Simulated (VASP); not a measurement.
# Ag (I4/mmm) in VASP: a series of runs, part 2 of 2

VASP 6.6.1.

**3. Single point, PBEsol**

This run uses another cell than the first one, of 17.65 Å³/atom.

Contents of INCAR:

```
SYSTEM = Ag
  PREC = Accurate
  ENCUT = 500
  EDIFF = 1E-6
  ISMEAR = 0
  SIGMA = 0.15
  LREAL = .FALSE.
  LASPH = .TRUE.
  NELM = 120
  ALGO = Normal
  ISIF = 2
  LWAVE = .FALSE.
  LCHARG = .TRUE.
  GGA = PS
  LELF = .TRUE.
  LVHAR = .TRUE.
  NBANDS = 12
  GGA_COMPAT = .FALSE.
```

Contents of KPOINTS:

```
regular mesh
0
G
  20 20 20
  0 0 0
```

Contents of POSCAR:

```
Ag
1.0
    0.0000000000      2.0431000000      2.0431000000
    2.1146085000      0.0000000000      2.0431000000
    2.1146085000      2.0431000000      0.0000000000
Ag
1
Direct
    0.0000000000      0.0000000000      0.0000000000
```

Potentials or basis: VASP PAW PBE potentials, release 64 (Ag).

Run with:

```
$ cat potpaw_PBE.64/Ag/POTCAR > POTCAR
$ mpirun -np 1 vasp_std > vasp.out
```

OUTCAR:

```text
SYSTEM = Ag
   PREC = Accurate
   ENCUT = 500
   EDIFF = 1E-6
   ISMEAR = 0
   LREAL = .FALSE.
   LASPH = .TRUE.
   NELM = 120
   ISIF = 2
   GGA = PS

 ion  position               nearest neighbor table
   1  0.000  0.000  0.000-

  LATTYP: Found a body centered tetragonal cell.
 ALAT       =     2.8893797293
 C/A-ratio  =     1.4637110371

  Lattice vectors:

 A1 = (   2.1146085000,   0.0000000000,   2.0431000000)
 A2 = (   2.1146085000,   0.0000000000,  -2.0431000000)
 A3 = (  -2.1146085000,   2.0431000000,   0.0000000000)

Analysis of symmetry for initial positions (statically):
=====================================================================
 Subroutine PRICEL returns:
 Original cell was already a primitive cell.

 Routine SETGRP: Setting up the symmetry group for a
 body centered tetragonal supercell.

 Subroutine GETGRP returns: Found 16 space group operations
 (whereof 16 operations were pure point group operations)
 out of a pool of 16 trial point group operations.

The static configuration has the point symmetry D_4h.

Analysis of symmetry for dynamics (positions and initial velocities):
=====================================================================
 Subroutine PRICEL returns:
 Original cell was already a primitive cell.

 Routine SETGRP: Setting up the symmetry group for a
 body centered tetragonal supercell.

 Subroutine GETGRP returns: Found 16 space group operations
 (whereof 16 operations were pure point group operations)
 out of a pool of 16 trial point group operations.

The dynamic configuration has the point symmetry D_4h.

 Subroutine INISYM returns: Found 16 space group operations
 (whereof 16 operations are pure point group operations),
 and found     1 'primitive' translations

----------------------------------------------------------------------------------------

                                     Primitive cell

  volume of cell :      17.6538

  direct lattice vectors                    reciprocal lattice vectors
     0.000000000  2.043100000  2.043100000    -0.236450388  0.244726151  0.244726151
     2.114608500  0.000000000  2.043100000     0.236450388 -0.244726151  0.244726151
     2.114608500  2.043100000  0.000000000     0.236450388  0.244726151 -0.244726151

  length of vectors
     2.889379729  2.940378669  2.940378669     0.419154583  0.419154583  0.419154583

  position of ions in fractional coordinates (direct lattice)
     0.000000000  0.000000000  0.000000000

  ion indices of the primitive-cell ions
   primitive index   ion index
                 1           1

----------------------------------------------------------------------------------------

 KPOINTS: regular mesh

Automatic generation of k-mesh.
 Grid dimensions read from file:
 generate k-points for:   20   20   20

 Generating k-lattice:

  Cartesian coordinates                     Fractional coordinates (reciprocal lattice)
    -0.011822519  0.012236308  0.012236308     0.050000000 -0.000000000 -0.000000000
     0.011822519 -0.012236308  0.012236308     0.000000000  0.050000000  0.000000000
     0.011822519  0.012236308 -0.012236308     0.000000000  0.000000000  0.050000000

  Length of vectors
     0.020957729  0.020957729  0.020957729

  Shift w.r.t. Gamma in fractional coordinates (k-lattice)
     0.000000000  0.000000000  0.000000000

 Subroutine IBZKPT returns following result:
 ===========================================

 Found    641 irreducible k-points:

 Following reciprocal coordinates:
            Coordinates               Weight
  0.000000  0.000000  0.000000      1.000000
  0.050000  0.000000  0.000000      8.000000
  0.100000  0.000000  0.000000      8.000000
  0.150000 -0.000000 -0.000000      8.000000
  0.200000  0.000000  0.000000      8.000000
  0.250000  0.000000  0.000000      8.000000
[... 16 lines left out ...]
 -0.400000  0.050000 -0.000000     16.000000
 -0.350000  0.050000 -0.000000     16.000000
 [... further k-points ...]
   k-points           NKPTS =    641   k-points in BZ     NKDIM =    641   number of bands    NBANDS=     12
   number of dos      NEDOS =    301   number of ions     NIONS =      1
   total plane-waves  NPLWV =  13824
   dimension x,y,z NGX =    24 NGY =   24 NGZ =   24
   dimension x,y,z NGXF=    48 NGYF=   48 NGZF=   48
   ions per type =               1
   NGX,Y,Z   is equivalent  to a cutoff of  13.81, 13.57, 13.57 a.u.
   NGXF,Y,Z  is equivalent  to a cutoff of  27.62, 27.14, 27.14 a.u.
 SYSTEM =  Ag
   PREC   = accura    normal or accurate (medium, high low for compatibility)
   ISTART =      0    job   : 0-new  1-cont  2-samecut
   ICHARG =      2    charge: 1-file 2-atom 10-const
   ISPIN  =      1    spin polarized calculation?
   LNONCOLLINEAR =      F non collinear calculations
   LSORBIT =      F    spin-orbit coupling
   LASPH  =      T    aspherical Exc in radial PAW
   ENCUT  =  500.0 eV  36.75 Ry    6.06 a.u.   5.27  5.36  5.36*2*pi/ulx,y,z
   NELM   =    120;   NELMIN=  2; NELMDL= -5     # of ELM steps
   EDIFF  = 0.1E-05   stopping-criterion for ELM
   LREAL  =      F    real-space projection
   EDIFFG = 0.1E-04   stopping-criterion for IOM
   NSW    =      0    number of steps for IOM
   IBRION =     -1    ionic relax: 0-MD 1-quasi-New 2-CG
   NFREE  =      0    steps in history (QN), initial steepest desc. (CG)
   ISIF   =      2    stress and relaxation
   ISYM   =      2    0-nonsym 1-usesym 2-fastsym
   POTIM  = 0.5000    time-step for ionic-motion
   TEBEG  =    0.0;   TEEND  =   0.0 temperature during run
   PSTRESS=    0.0 pullay stress
   NELECT =      11.0000    total number of electrons
   NUPDOWN=      -1.0000    fix difference up-down
   EMIN   =  10.00;   EMAX   =-10.00  energy-range for DOS
   EFERMI =   0.00;   METHOD = LEGACY
   ISMEAR =     0;   SIGMA  =   0.15  broadening in eV -4-tet -1-fermi 0-gaus
   EFERMI_NEDOS =   21; number of points for ismear=-14 and -15
   IALGO  =     38    algorithm
   IMIX   =      4    mixing-type and parameters
     AMIX     =   0.40;   BMIX     =  1.00
     AMIX_MAG =   1.60;   BMIX_MAG =  1.00
  volume/ion in A,a.u.               =      17.65       119.13
  Fermi-wavevector in a.u.,A,eV,Ry     =   1.398275  2.642357 26.601751  1.955174
  Thomas-Fermi vector in A             =   2.521449
   LORBIT       =      0    0 simple, 1 ext, 2 COOP (PROOUT), +10 PAW based schemes
   GGA     = PS    functional components
   LHFCALC =     F    Hartree Fock is set to
   AEXX    =    0.0000 exact exchange contribution
   IVDW    =     0    specifies the selected vdW correction
   LEPSILON=     F    determine dielectric tensor
   LRPA    =     F    only Hartree local field effects (RPA)
 non-spin polarized calculation
 Gauss-broadening in eV      SIGMA  =   0.15
  energy-cutoff  :      500.00
  volume of cell :       17.65
 maximum number of plane-waves:       463
 NGX is ok and might be reduce to    24

 number of electron      10.9999998 magnetization

 Free energy of the ion-electron system (eV)
  ---------------------------------------------------
  ext. energy  EPLUGINS =         0.00000000
  ---------------------------------------------------
  free energy    TOTEN  =        -3.29106049 eV

  energy without entropy =       -3.28875762  energy(sigma->0) =       -3.28990905

 E-fermi :   7.7457     XC(G=0): -12.2055

 val. band max:        7.7389721162   @ k =  -0.3000   0.2000   0.1500
 cond. band min:       7.7514844461   @ k =   0.4500   0.3000   0.0000
 fundamental gap:      0.0125123299
 Fermi energy:         7.7457414295

 k-point     1 :       0.0000    0.0000    0.0000
  band No.  band energies     occupation
      1       0.1816      2.00000
      2       2.9731      2.00000
      3       3.1847      2.00000
      4       3.1847      2.00000
      5       3.9829      2.00000
      6       4.2012      2.00000
      7      23.6808      0.00000
      8      26.7667      0.00000
      9      27.1663      0.00000
     10      27.1663      0.00000
     11      31.7623      0.00000
     12      32.5568      0.00000
[... 331 lines left out ...]
 k-point    24 :      -0.3500    0.0500   -0.0000
  band No.  band energies     occupation
      1       1.7128      2.00000
      2       3.0955      2.00000
      3       3.2751      2.00000
      4       4.3912      2.00000
      5       4.5267      2.00000
      6       5.4751      2.00000
      7      14.3678      0.00000
      8      23.2233      0.00000
      9      24.8629      0.00000
     10      26.4017      0.00000
     11      29.5654      0.00000
     12      30.5374      0.00000

 [... further k-points ...]

------------------------ aborting loop because EDIFF is reached ----------------------------------------

  FORCE on cell =-STRESS in cart. coord.  units (eV):
  Direction    XX          YY          ZZ          XY          YZ          ZX
  --------------------------------------------------------------------------------------
  -------------------------------------------------------------------------------------
  Total       -0.7524283     -0.6034869     -0.6034869      0.0000000      0.0000000      0.0000000
  in kB      -68.2867577    -54.7695569    -54.7695569      0.0000000      0.0000000      0.0000000
  external PRESSURE =     -59.2752905 kB  Pullay stress =       0.0000000 kB

 VOLUME and BASIS-vectors are now :
 -----------------------------------------------------------------------------
  energy-cutoff  :      500.00
  volume of cell :       17.65
      direct lattice vectors                 reciprocal lattice vectors
     0.000000000  2.043100000  2.043100000    -0.236450388  0.244726151  0.244726151
     2.114608500  0.000000000  2.043100000     0.236450388 -0.244726151  0.244726151
     2.114608500  2.043100000  0.000000000     0.236450388  0.244726151 -0.244726151

 POSITION                                       TOTAL-FORCE (eV/Angst)
 -----------------------------------------------------------------------------------
      0.00000      0.00000      0.00000         0.000000      0.000000      0.000000
 -----------------------------------------------------------------------------------
    total drift:                               -0.000000      0.000000     -0.000000

  FREE ENERGIE OF THE ION-ELECTRON SYSTEM (eV)
  ---------------------------------------------------
  free  energy   TOTEN  =        -3.2910604891 eV

  energy  without entropy=       -3.2887576183  energy(sigma->0) =       -3.28990905
```

OSZICAR:

```text
N       E                     dE             d eps       ncg     rms          rms(c)
DAV:   1     0.496820429616E+02    0.49682E+02   -0.53458E+03 15648   0.799E+02
DAV:   2    -0.284101577746E+01   -0.52523E+02   -0.49563E+02 17868   0.188E+02
DAV:   3    -0.362647072835E+01   -0.78545E+00   -0.78497E+00 18132   0.244E+01
DAV:   4    -0.362884491837E+01   -0.23742E-02   -0.23741E-02 17688   0.141E+00
DAV:   5    -0.362886371794E+01   -0.18800E-04   -0.18800E-04 18352   0.113E-01    0.510E+00
DAV:   6    -0.330285843168E+01    0.32601E+00   -0.13772E+00 16596   0.103E+01    0.310E+00
DAV:   7    -0.329467956545E+01    0.81789E-02   -0.79357E-03 17816   0.851E-01    0.179E+00
DAV:   8    -0.329105048602E+01    0.36291E-02   -0.69826E-04 17824   0.181E-01    0.804E-02
DAV:   9    -0.329105877089E+01   -0.82849E-05   -0.10634E-05 17836   0.235E-02    0.189E-02
DAV:  10    -0.329106062540E+01   -0.18545E-05   -0.22818E-06 18052   0.128E-02    0.276E-03
DAV:  11    -0.329106048912E+01    0.13628E-06   -0.59368E-08  9308   0.201E-03
   1 F= -.32910605E+01 E0= -.32899091E+01  d E =-.230287E-02
```

stdout:

```text
POSCAR found type information on POSCAR Ag
 POSCAR found :  1 types and       1 ions
 scaLAPACK will be used
 -----------------------------------------------------------------------------
|                                                                             |
|                                                                             |
|     You enforced a specific xc type in the INCAR file but a different       |
|     I HOPE YOU KNOW WHAT YOU ARE DOING!                                     |
|                                                                             |
 -----------------------------------------------------------------------------

 LDA part: xc-table for (Slater+PW92), standard interpolation
 POSCAR, INCAR and KPOINTS ok, starting setup
 FFT: planning ... GRIDC
 FFT: planning ... GRID_SOFT
 FFT: planning ... GRID
 WAVECAR not read
 entering main loop
```

It took 86 s on 1 thread of Intel Xeon 8481C, shared host; peak memory 0.24 GiB.

What came out:

- Free energy: -3.2911 eV
- Pressure: -5.9 GPa
- Band gap on the k mesh: zero (an odd number of electrons rules out a gap without spin polarisation)

Stress tensor (GPa, compression positive):
```
-6.83  0.00  0.00
 0.00 -5.48  0.00
 0.00  0.00 -5.48
```

Levels at points of the mesh, in eV from the Fermi level:
```tsv
k point	band 3	band 4	band 5	band 6	band 7	band 8	band 9	band 10
(0.00, 0.00, 0.00)	-4.56	-4.56	-3.76	-3.54	15.94	19.02	19.42	19.42
(0.50, 0.00, 0.00)	-4.55	-2.94	-2.85	-0.35	3.41	15.05	17.18	17.87
(0.50, 0.50, 0.00)	-2.93	-2.78	-2.62	1.78	6.74	10.24	10.26	16.58
(0.00, 0.50, 0.50)	-2.92	-2.72	-2.72	1.22	5.92	10.85	10.85	17.14
```

Caveat: the cell stands under tension; the PAW data sets were made with another functional, which shifts forces and pressure a little.
